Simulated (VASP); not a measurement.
Si14GeC16 (a cell with a defect): single point with PBE

System: Si14GeC16 (a cell with a defect).

```
Si Ge C
1.0
     6.18792    0.00000    0.00000
    -3.09396    5.35890    0.00000
     0.00000    0.00000   10.12878
Si Ge C
14 1 16
Direct
  0.31104 0.16129 0.92377
  0.99471 0.99752 0.23324
  0.34246 0.67770 0.94239
  0.18211 0.84598 0.43265
  0.04510 0.53251 0.68446
  0.01164 0.50944 0.18664
  0.82849 0.17952 0.93920
  0.68196 0.34894 0.44033
  0.49061 0.02505 0.68923
  0.50022 0.00617 0.18367
  0.82851 0.66052 0.93985
  0.66150 0.83608 0.43487
  0.49215 0.47996 0.69187
  0.49878 0.50226 0.18191
  0.18374 0.34668 0.43542
  0.29832 0.15545 0.73735
  0.17518 0.34431 0.24070
  0.99452 0.99312 0.42936
  0.97952 0.99514 0.97179
  0.37488 0.69466 0.75136
  0.17989 0.83503 0.24760
  0.01857 0.52397 0.50301
  0.00955 0.51082 0.00664
  0.79384 0.27161 0.76799
  0.67696 0.34484 0.24862
  0.51091 0.01389 0.50025
  0.49531 0.01096 0.99992
  0.79305 0.53386 0.76991
  0.64293 0.82527 0.24719
  0.52323 0.51747 0.50705
  0.49489 0.49657 0.99869
```

```yaml
Program: VASP 6.6.1
Task: single point
Functional: PBE
Potentials_or_basis: VASP PAW PBE potentials, release 64 (Si, Ge_d, C)
Cutoff: 520 eV
k_mesh: 1 × 1 × 1
Occupations: fermi-dirac, width 0.01 eV
Spin: no spin polarisation
Dipole_correction: no
Charge: -2
Further_INCAR_settings: LREAL = Auto; ALGO = Normal; EDIFF = 1e-06; NBANDS = 88; NELECT = 136.0
```

```yaml
Largest_force: 0.043 eV/Å
```

Forces in eV/Å, atoms in the order of the input:
```
Si   0.005  0.002  0.007
Si   0.001  0.003 -0.003
Si  -0.001 -0.002  0.008
Si  -0.017  0.005 -0.001
Si  -0.006 -0.002 -0.001
Si   0.013  0.002  0.016
Si  -0.007  0.009 -0.003
Si  -0.005  0.005  0.010
Si   0.001  0.000  0.004
Si  -0.001 -0.011  0.009
Si   0.004 -0.007 -0.003
Si   0.011 -0.002 -0.002
Si   0.003  0.000  0.002
Si  -0.016 -0.002  0.015
Ge  -0.008 -0.015 -0.001
C   -0.009 -0.010  0.001
C    0.002 -0.007 -0.013
C    0.005  0.037  0.022
C   -0.018  0.003  0.000
C    0.006 -0.002 -0.020
C    0.008 -0.007 -0.004
C    0.033 -0.008 -0.008
C   -0.005 -0.001  0.000
C    0.017 -0.023 -0.009
C   -0.004 -0.001 -0.016
C    0.005 -0.012  0.002
C    0.002  0.008 -0.006
C   -0.016  0.028  0.000
C   -0.007  0.005 -0.006
C   -0.013  0.000 -0.001
C    0.016  0.004  0.001
```

Levels at points of the mesh, in eV from the Fermi level:
```tsv
k point	band 65	band 66	band 67	band 68	band 69	band 70	band 71	band 72
(0.00, 0.00, 0.00)	-1.68	-1.45	-1.24	-0.32	0.80	0.94	1.02	1.14
```

Wall time 67 s on 1 thread of Intel Xeon 8481C, on a shared host, peak memory 0.4 GiB.

Caveat: the k points lie up to 1.17 Å⁻¹ apart, too coarse for converged energies, forces and pressures; the cell carries a net charge on a neutralising background, which shifts energy and pressure; the cell is charged against a uniform background, so pressure and absolute levels hang on convention.
